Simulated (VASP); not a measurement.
## NaCl: single point with PBEsol+D3(BJ)

NaCl:

```
Na Cl
1.0
     0.00000    2.48963    2.48963
     2.48963    0.00000    2.48963
     2.48963    2.48963    0.00000
Na Cl
1 1
Cartesian
  0.0000 0.0000 0.0000
  2.4896 2.4896 2.4896
```

| Item | Value |
| --- | --- |
| Program | VASP 6.6.1 |
| Task | single point |
| Functional | PBEsol |
| Dispersion | D3(BJ) |
| Potentials or basis | VASP PAW PBE potentials, release 64 (Na_pv, Cl) |
| Cutoff | 500 eV |
| k mesh | 12 × 12 × 12 |
| Occupations | gaussian, width 0.02 eV |
| Spin | no spin polarisation |

The pressure is 18.3 GPa, the band gap on the k mesh is 6.77 eV and the dispersion energy per atom is -0.282 eV.

Levels at points of the mesh, in eV from the valence-band top:
| k point | band 3 | band 4 | band 5 | band 6 | band 7 | band 8 | band 9 | band 10 | band 11 | band 12 |
| --- | --- | --- | --- | --- | --- | --- | --- | --- | --- | --- |
| (0.00, 0.00, 0.00) | -20.31 | -13.89 | 0.00 | 0.00 | 0.00 | 6.77 | 11.09 | 11.09 | 11.09 | 13.90 |
| (0.50, 0.00, 0.00) | -20.32 | -12.88 | -3.46 | -0.59 | -0.59 | 7.58 | 11.60 | 11.60 | 13.80 | 17.52 |
| (0.50, 0.50, 0.00) | -20.35 | -12.86 | -2.97 | -1.08 | -1.08 | 7.16 | 8.41 | 14.14 | 16.52 | 18.30 |

It took 22 s on 1 thread of Intel Xeon 8481C (shared host), peak memory 0.17 GiB.

Caveat: the cell stands under pressure; the PAW data sets were made with another functional, which shifts forces and pressure a little. A k mesh can miss the band edges.
